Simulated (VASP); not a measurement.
# HfO2 (Fm-3m) in VASP: single point with PBEsol

Aim: the single point of HfO2 with PBEsol.

Program: VASP 6.6.1. These are calculated values, not measurements. Logs are shortened: lines on timing, memory, paths and dates and some standing lists are left out, and cuts for length are marked.

## (1) The cell of the first run

Symmetry: Fm-3m, No. 225, cubic system. Conventional cell: a = 5.045 Å, b = 5.045 Å, c = 5.045 Å, α = 90.00°, β = 90.00°, γ = 90.00°. Within 2.9 Å of Hf (site symmetry m-3m) lie 8 O at 2.18 Å. Within 2.9 Å of O (site symmetry -43m) lie 4 Hf at 2.18 Å and 6 O at 2.52 Å.

## (2) Single point, PBEsol

INCAR

```
SYSTEM = HfO2
ALGO = Normal
EDIFF = 1E-6
ENCUT = 600
GGA = PS
GGA_COMPAT = .False.
ISIF = 2
ISMEAR = 0
LASPH = .True.
LCHARG = .True.
LELF = .True.
LREAL = .False.
LVHAR = .True.
LWAVE = .False.
NBANDS = 18
NELM = 120
PREC = Accurate
SIGMA = 0.02
```

KPOINTS

```
k-points
0
Gamma
  8 8 8
  0 0 0
```

POSCAR

```
HfO2
1.0
    0.0000000000      2.5222516836      2.5222516836
    2.5222516836      0.0000000000      2.5222516836
    2.5222516836      2.5222516836      0.0000000000
Hf O
1 2
Direct
    0.0000000000      0.0000000000      0.0000000000
    0.2500000000      0.2500000000      0.2500000000
    0.7500000000      0.7500000000      0.7500000000
```

Potentials or basis: VASP PAW PBE potentials, release 64 (Hf_pv, O).

The run is started by

```sh
cat potpaw_PBE.64/Hf_pv/POTCAR potpaw_PBE.64/O/POTCAR > POTCAR
mpirun -np 1 vasp_std > vasp.out
```

OUTCAR:

```text
SYSTEM = HfO2
   EDIFF = 1E-6
   ENCUT = 600
   GGA = PS
   ISIF = 2
   ISMEAR = 0
   LASPH = .True.
   LREAL = .False.
   NELM = 120
   PREC = Accurate

 ion  position               nearest neighbor table
   1  0.000  0.000  0.000-   3 2.18   3 2.18   3 2.18   2 2.18   3 2.18   2 2.18   2 2.18   2 2.18

   2  0.250  0.250  0.250-   1 2.18   1 2.18   1 2.18   1 2.18
   3  0.750  0.750  0.750-   1 2.18   1 2.18   1 2.18   1 2.18

  LATTYP: Found a face centered cubic cell.
 ALAT       =     5.0445033672

  Lattice vectors:

 A1 = (   0.0000000000,   2.5222516836,   2.5222516836)
 A2 = (   2.5222516836,   0.0000000000,   2.5222516836)
 A3 = (   2.5222516836,   2.5222516836,   0.0000000000)

Analysis of symmetry for initial positions (statically):
=====================================================================
 Subroutine PRICEL returns:
 Original cell was already a primitive cell.

 Routine SETGRP: Setting up the symmetry group for a
 face centered cubic supercell.

 Subroutine GETGRP returns: Found 48 space group operations
 (whereof 48 operations were pure point group operations)
 out of a pool of 48 trial point group operations.

The static configuration has the point symmetry O_h .

Analysis of symmetry for dynamics (positions and initial velocities):
=====================================================================
 Subroutine PRICEL returns:
 Original cell was already a primitive cell.

 Routine SETGRP: Setting up the symmetry group for a
 face centered cubic supercell.

 Subroutine GETGRP returns: Found 48 space group operations
 (whereof 48 operations were pure point group operations)
 out of a pool of 48 trial point group operations.

The dynamic configuration has the point symmetry O_h .

 Subroutine INISYM returns: Found 48 space group operations
 (whereof 48 operations are pure point group operations),
 and found     1 'primitive' translations

----------------------------------------------------------------------------------------

                                     Primitive cell

  volume of cell :      32.0919

  direct lattice vectors                    reciprocal lattice vectors
     0.000000000  2.522251684  2.522251684    -0.198235570  0.198235570  0.198235570
     2.522251684  0.000000000  2.522251684     0.198235570 -0.198235570  0.198235570
     2.522251684  2.522251684  0.000000000     0.198235570  0.198235570 -0.198235570

  length of vectors
     3.567002539  3.567002539  3.567002539     0.343354079  0.343354079  0.343354079

  position of ions in fractional coordinates (direct lattice)
     0.000000000  0.000000000  0.000000000
     0.250000000  0.250000000  0.250000000
     0.750000000  0.750000000  0.750000000

  ion indices of the primitive-cell ions
   primitive index   ion index
                 1           1
                 2           2
                 3           3

----------------------------------------------------------------------------------------

 KPOINTS: k-points

Automatic generation of k-mesh.
 Grid dimensions read from file:
 generate k-points for:    8    8    8

 Generating k-lattice:

  Cartesian coordinates                     Fractional coordinates (reciprocal lattice)
    -0.024779446  0.024779446  0.024779446     0.125000000  0.000000000  0.000000000
     0.024779446 -0.024779446  0.024779446     0.000000000  0.125000000  0.000000000
     0.024779446  0.024779446 -0.024779446     0.000000000  0.000000000  0.125000000

  Length of vectors
     0.042919260  0.042919260  0.042919260

  Shift w.r.t. Gamma in fractional coordinates (k-lattice)
     0.000000000  0.000000000  0.000000000

 Subroutine IBZKPT returns following result:
 ===========================================

 Found     29 irreducible k-points:

 Following reciprocal coordinates:
            Coordinates               Weight
  0.000000  0.000000  0.000000      1.000000
  0.125000  0.000000  0.000000      8.000000
  0.250000  0.000000  0.000000      8.000000
  0.375000  0.000000  0.000000      8.000000
  0.500000  0.000000  0.000000      4.000000
  0.125000  0.125000  0.000000      6.000000
[... 16 lines left out ...]
  0.500000  0.250000  0.125000     48.000000
 -0.375000  0.250000  0.125000     24.000000
 [... further k-points ...]
   k-points           NKPTS =     29   k-points in BZ     NKDIM =     29   number of bands    NBANDS=     18
   number of dos      NEDOS =    301   number of ions     NIONS =      3
   total plane-waves  NPLWV =  21952
   dimension x,y,z NGX =    28 NGY =   28 NGZ =   28
   dimension x,y,z NGXF=    56 NGYF=   56 NGZF=   56
   ions per type =               1   2
   NGX,Y,Z   is equivalent  to a cutoff of  13.05, 13.05, 13.05 a.u.
   NGXF,Y,Z  is equivalent  to a cutoff of  26.10, 26.10, 26.10 a.u.
 SYSTEM =  HfO2
   PREC   = accura    normal or accurate (medium, high low for compatibility)
   ISTART =      0    job   : 0-new  1-cont  2-samecut
   ICHARG =      2    charge: 1-file 2-atom 10-const
   ISPIN  =      1    spin polarized calculation?
   LNONCOLLINEAR =      F non collinear calculations
   LSORBIT =      F    spin-orbit coupling
   LASPH  =      T    aspherical Exc in radial PAW
   ENCUT  =  600.0 eV  44.10 Ry    6.64 a.u.   7.12  7.12  7.12*2*pi/ulx,y,z
   NELM   =    120;   NELMIN=  2; NELMDL= -5     # of ELM steps
   EDIFF  = 0.1E-05   stopping-criterion for ELM
   LREAL  =      F    real-space projection
   EDIFFG = 0.1E-04   stopping-criterion for IOM
   NSW    =      0    number of steps for IOM
   IBRION =     -1    ionic relax: 0-MD 1-quasi-New 2-CG
   NFREE  =      0    steps in history (QN), initial steepest desc. (CG)
   ISIF   =      2    stress and relaxation
   ISYM   =      2    0-nonsym 1-usesym 2-fastsym
   POTIM  = 0.5000    time-step for ionic-motion
   TEBEG  =    0.0;   TEEND  =   0.0 temperature during run
   PSTRESS=    0.0 pullay stress
   NELECT =      22.0000    total number of electrons
   NUPDOWN=      -1.0000    fix difference up-down
   EMIN   =  10.00;   EMAX   =-10.00  energy-range for DOS
   EFERMI =   0.00;   METHOD = LEGACY
   ISMEAR =     0;   SIGMA  =   0.02  broadening in eV -4-tet -1-fermi 0-gaus
   EFERMI_NEDOS =   21; number of points for ismear=-14 and -15
   IALGO  =     38    algorithm
   IMIX   =      4    mixing-type and parameters
     AMIX     =   0.40;   BMIX     =  1.00
     AMIX_MAG =   1.60;   BMIX_MAG =  1.00
  volume/ion in A,a.u.               =      10.70        72.19
  Fermi-wavevector in a.u.,A,eV,Ry     =   1.443502  2.727823 28.350422  2.083697
  Thomas-Fermi vector in A             =   2.561902
   LORBIT       =      0    0 simple, 1 ext, 2 COOP (PROOUT), +10 PAW based schemes
   GGA     = PS    functional components
   LHFCALC =     F    Hartree Fock is set to
   AEXX    =    0.0000 exact exchange contribution
   IVDW    =     0    specifies the selected vdW correction
   LEPSILON=     F    determine dielectric tensor
   LRPA    =     F    only Hartree local field effects (RPA)
 non-spin polarized calculation
 Gauss-broadening in eV      SIGMA  =   0.02
  energy-cutoff  :      600.00
  volume of cell :       32.09
 maximum number of plane-waves:      1090
   NGX = 15   NGY = 15   NGZ = 15

 number of electron      21.9999993 magnetization

 Free energy of the ion-electron system (eV)
  ---------------------------------------------------
  ext. energy  EPLUGINS =         0.00000000
  ---------------------------------------------------
  free energy    TOTEN  =       -31.63686653 eV

  energy without entropy =      -31.63686653  energy(sigma->0) =      -31.63686653

 E-fermi :   4.4287     XC(G=0): -12.1855

 val. band max:        4.2598122381   @ k =   0.5000   0.5000   0.0000
 cond. band min:       7.9710844009   @ k =   0.5000   0.5000   0.0000
 fundamental gap:      3.7112721628
 Fermi energy:         4.4286923740

 k-point     1 :       0.0000    0.0000    0.0000
  band No.  band energies     occupation
      1     -25.2966      2.00000
      2     -25.2966      2.00000
      3     -25.2966      2.00000
      4     -14.5232      2.00000
      5     -11.3473      2.00000
      6      -1.2354      2.00000
[... 10 lines left out ...]
     17      14.8700      0.00000
     18      17.9366      0.00000

 k-point     2 :       0.1250    0.0000    0.0000
  band No.  band energies     occupation
      1     -25.3708      2.00000
      2     -25.3046      2.00000
      3     -25.3046      2.00000
      4     -14.3029      2.00000
      5     -11.5279      2.00000
      6      -1.0808      2.00000
[... 10 lines left out ...]
     17      14.5880      0.00000
     18      17.7733      0.00000

 k-point     3 :       0.2500    0.0000    0.0000
  band No.  band energies     occupation
      1     -25.5425      2.00000
      2     -25.3239      2.00000
      3     -25.3239      2.00000
      4     -13.7842      2.00000
      5     -11.8866      2.00000
      6      -0.7001      2.00000
[... 10 lines left out ...]
     17      14.0912      0.00000
     18      16.9008      0.00000

 k-point     4 :       0.3750    0.0000    0.0000
  band No.  band energies     occupation
      1     -25.7047      2.00000
      2     -25.3430      2.00000
      3     -25.3430      2.00000
      4     -13.3505      2.00000
      5     -12.0758      2.00000
      6      -0.3254      2.00000
[... 10 lines left out ...]
     17      13.8279      0.00000
     18      16.4851      0.00000

 k-point     5 :       0.5000    0.0000    0.0000
  band No.  band energies     occupation
      1     -25.7693      2.00000
      2     -25.3509      2.00000
      3     -25.3509      2.00000
      4     -13.2423      2.00000
      5     -12.0580      2.00000
      6      -0.1823      2.00000
[... 10 lines left out ...]
     17      13.7881      0.00000
     18      16.8757      0.00000

 k-point     6 :       0.1250    0.1250    0.0000
  band No.  band energies     occupation
      1     -25.3770      2.00000
      2     -25.3165      2.00000
      3     -25.3165      2.00000
      4     -14.2251      2.00000
      5     -11.5891      2.00000
      6      -1.0580      2.00000
[... 10 lines left out ...]
     17      14.5287      0.00000
     18      17.6662      0.00000

 k-point     7 :       0.2500    0.1250    0.0000
  band No.  band energies     occupation
      1     -25.5039      2.00000
      2     -25.3384      2.00000
      3     -25.3373      2.00000
      4     -13.7888      2.00000
      5     -11.8933      2.00000
      6      -0.7697      2.00000
[... 10 lines left out ...]
     17      14.1758      0.00000
     18      17.3885      0.00000

 k-point     8 :       0.3750    0.1250    0.0000
  band No.  band energies     occupation
      1     -25.6551      2.00000
      2     -25.3698      2.00000
      3     -25.3576      2.00000
      4     -13.2937      2.00000
      5     -12.1455      2.00000
      6      -0.4493      2.00000
[... 10 lines left out ...]
     17      14.3824      0.00000
     18      16.8625      0.00000
[... 229 lines left out ...]
     17      16.3344      0.00000
     18      17.8228      0.00000

 k-point    20 :      -0.3750    0.3750    0.0000
  band No.  band energies     occupation
      1     -25.6974      2.00000
      2     -25.5478      2.00000
      3     -25.4052      2.00000
      4     -12.6305      2.00000
      5     -12.3260      2.00000
      6      -1.7232      2.00000
[... 10 lines left out ...]
     17      16.8227      0.00000
     18      17.7662      0.00000

 k-point    21 :       0.5000    0.5000    0.0000
  band No.  band energies     occupation
      1     -25.7959      2.00000
      2     -25.4313      2.00000
      3     -25.4313      2.00000
      4     -12.7043      2.00000
      5     -12.2265      2.00000
      6      -2.4064      2.00000
[... 10 lines left out ...]
     17      17.5011      0.00000
     18      17.7611      0.00000

 k-point    22 :       0.3750    0.2500    0.1250
  band No.  band energies     occupation
      1     -25.5943      2.00000
      2     -25.4022      2.00000
      3     -25.3486      2.00000
      4     -13.3349      2.00000
      5     -12.1572      2.00000
      6      -0.6975      2.00000
[... 10 lines left out ...]
     17      14.1799      0.00000
     18      17.4740      0.00000

 k-point    23 :       0.5000    0.2500    0.1250
  band No.  band energies     occupation
      1     -25.6737      2.00000
      2     -25.4628      2.00000
      3     -25.3704      2.00000
      4     -12.9364      2.00000
      5     -12.3050      2.00000
      6      -0.7104      2.00000
[... 10 lines left out ...]
     17      15.0202      0.00000
     18      17.3548      0.00000

 k-point    24 :      -0.3750    0.2500    0.1250
  band No.  band energies     occupation
      1     -25.7047      2.00000
      2     -25.4869      2.00000
      3     -25.3813      2.00000
      4     -12.8570      2.00000
      5     -12.2618      2.00000
      6      -0.7156      2.00000
[... 10 lines left out ...]
     17      15.1648      0.00000
     18      17.3781      0.00000

 [... further k-points ...]

------------------------ aborting loop because EDIFF is reached ----------------------------------------

  FORCE on cell =-STRESS in cart. coord.  units (eV):
  Direction    XX          YY          ZZ          XY          YZ          ZX
  --------------------------------------------------------------------------------------
  -------------------------------------------------------------------------------------
  Total       -0.8083979     -0.8083979     -0.8083979     -0.0000000      0.0000000     -0.0000000
  in kB      -40.3590085    -40.3590085    -40.3590085     -0.0000000      0.0000000     -0.0000000
  external PRESSURE =     -40.3590085 kB  Pullay stress =       0.0000000 kB

 VOLUME and BASIS-vectors are now :
 -----------------------------------------------------------------------------
  energy-cutoff  :      600.00
  volume of cell :       32.09
      direct lattice vectors                 reciprocal lattice vectors
     0.000000000  2.522251684  2.522251684    -0.198235570  0.198235570  0.198235570
     2.522251684  0.000000000  2.522251684     0.198235570 -0.198235570  0.198235570
     2.522251684  2.522251684  0.000000000     0.198235570  0.198235570 -0.198235570

 POSITION                                       TOTAL-FORCE (eV/Angst)
 -----------------------------------------------------------------------------------
      0.00000      0.00000      0.00000         0.000000      0.000000      0.000000
      1.26113      1.26113      1.26113         0.000000      0.000000      0.000000
      3.78338      3.78338      3.78338        -0.000000     -0.000000     -0.000000
 -----------------------------------------------------------------------------------
    total drift:                                0.000000      0.000000      0.000000

  FREE ENERGIE OF THE ION-ELECTRON SYSTEM (eV)
  ---------------------------------------------------
  free  energy   TOTEN  =       -31.6368665326 eV

  energy  without entropy=      -31.6368665326  energy(sigma->0) =      -31.63686653
```

It took 17 s on 1 thread of Intel Xeon (Emerald Rapids), shared host; peak memory 0.17 GiB.

Results:

```
Free energy            : -31.6369 eV
Pressure               : -4.0 GPa
Band gap on the k mesh : 3.71 eV
```

Levels at points of the mesh, in eV from the valence-band top:
```tsv
k point	band 9	band 10	band 11	band 12	band 13	band 14
(0.00, 0.00, 0.00)	-0.62	-0.62	-0.62	3.82	3.82	5.77
(0.50, 0.00, 0.00)	-2.81	-1.87	-1.87	4.58	4.58	7.10
(0.50, 0.50, 0.00)	-1.57	-1.57	0.00	3.71	5.51	6.73
```

Caveat: the cell stands under tension; the PAW data sets were made with another functional, which shifts forces and pressure a little; spin-orbit coupling is left out, which moves the levels of the heavy elements.
